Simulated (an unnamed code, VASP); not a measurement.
## SiC: VASP beside the unnamed code

```
Si C
1.0
     2.62012    0.00000    0.00000
     0.00000    2.62012    0.00000
     0.00000    0.00000    2.62012
Si C
1 1
Direct
  0.00000 0.00000 0.00000
  0.50000 0.50000 0.50000
```

Alike in both runs: task single point; functional PBE-based screened hybrid with a share of 0.2 of exact exchange and HFSCREEN = 0.2078; k mesh 4 × 4 × 4; occupations fermi-dirac, width 0.02 eV; no spin polarisation.

|  | VASP | unnamed code |
| --- | --- | --- |
| version | VASP 6.6.1 | unnamed code |
| potentials or method | VASP PAW PBE potentials, release 64 (Si, C) | plane waves |
| plane-wave cutoff (eV) | 520 | 420 |
| valence electrons in the cell | 8 | 8 |

|  | VASP | unnamed code | unnamed code less VASP |
| --- | --- | --- | --- |
| pressure (GPa) | -3.6 | -3.3 | +0.24 |

VASP's potentials were made for PBE, not for PBE-based screened hybrid. With one functional, cell and mesh, what is left measures potentials, basis and numerics. The unnamed code's warnings: filled band counts differ across k points, stress exchange threshold loose, stress scf threshold loose.

The k mesh is coarse, so the values compare programs but aren't converged.

How long it took:

|  | VASP | unnamed code |
| --- | --- | --- |
| wall time | not given | 14 s |
| run on | 1 core | 4 threads |
| processor | Intel Xeon 8259CL | not recorded |
| launch command | `mpirun -np 1 vasp_std > vasp.out` | `dft run input.yaml --threads 4 --pin off --max-ram 3686MiB --backend cpu --events-out ev --progress --plain --runs-dir out` |

Each run was timed once on a host shared with other jobs, which can slow it. A run may also have computed things that aren't shown. The unnamed code was a development build.
